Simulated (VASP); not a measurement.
Input of a VASP 6.6.1 run:

Contents of INCAR:

```
  PREC = Accurate
  ENCUT = 520
  EDIFF = 1E-7
  ISMEAR = 0
  SIGMA = 0.01
  LREAL = Auto
  LASPH = True
  NELM = 100
  ALGO = Normal
  ISIF = 2
  LWAVE = False
  LCHARG = False
  GGA = PE
  IBRION = 2
  NSW = 65
  EDIFFG = -0.025
  NELECT = 200.0
  LUSENCCL = False
```

Contents of KPOINTS:

```
regular mesh
0
Gamma
  2 2 2
```

Contents of POSCAR:

```
Cd8I15
1.0
    8.6603167073      0.0000000000      0.0000000000
   -4.3301583536      7.5000542733      0.0000000000
    0.0000000000      0.0000000000     15.6170071575
Cd I
8 15
Direct
    0.1803126197      0.3606252393      0.4936594830
    0.1803126197      0.8196873803      0.4936594830
    0.6666666667      0.3333333333      0.5081077223
    0.6393747607      0.8196873803      0.4936594830
    0.3330858173      0.1665429087     -0.0007581963
    0.3333333333      0.6666666667     -0.0006807516
    0.8334570913      0.1665429087     -0.0007581963
    0.8334570913      0.6669141827     -0.0007581963
    0.0025949315      0.5012974658      0.6152950825
    0.4987025342     -0.0025949315      0.6152950825
    0.4987025342      0.5012974658      0.6152950825
    0.0000000000      0.0000000000      0.1095457635
    0.0001171302      0.5000585651      0.1094529401
    0.4999414349     -0.0001171302      0.1094529401
    0.4999414349      0.5000585651      0.1094529401
    0.3335966365      0.1667983182      0.3970301657
    0.3333333333      0.6666666667      0.3727958078
    0.8332016818      0.1667983182      0.3970301657
    0.8332016818      0.6664033635      0.3970301657
    0.1667233712      0.3334467423      0.8890335058
    0.1667233712      0.8332766288      0.8890335058
    0.6666666667      0.3333333333      0.8890637974
    0.6665532577      0.8332766288      0.8890335058
```

Potentials or basis: VASP PAW PBE potentials, release 64 (Cd, I).

Launch:

```console
$ cat potpaw_PBE.64/Cd/POTCAR potpaw_PBE.64/I/POTCAR > POTCAR
$ mpirun -np 1 vasp_std > vasp.out
```

Problem. Predict the energy gained by relaxing.

Solution. 4.3 meV/atom.

Step by step:
```tsv
step	energy change (eV)	largest force (eV/Å)	pressure (GPa)
1	0.0000	0.3361	-1.24
2	-0.0287	0.2815	-1.19
3	-0.0782	0.2072	-1.02
4	-0.0821	0.3142	-0.95
5	-0.0905	0.1892	-0.95
6	-0.0940	0.0865	-0.94
7	-0.0941	0.0758	-0.94
8	-0.0966	0.0570	-0.95
9	-0.0993	0.0347	-0.95
10	-0.0999	0.0145	-0.96
```

Caveat: the cell carries a net charge on a neutralising background, which shifts energy and pressure; the cell differs from its parent crystal (atoms taken out); the cell is charged against a uniform background, so pressure and absolute levels hang on convention.

Time and hardware: the PBE relaxation behind this (23 atoms in its input) needed 14 min on one NVIDIA H100 GPU, with one MPI rank of AMD EPYC 7R13 (Zen 3). The host and GPU were shared with other jobs.
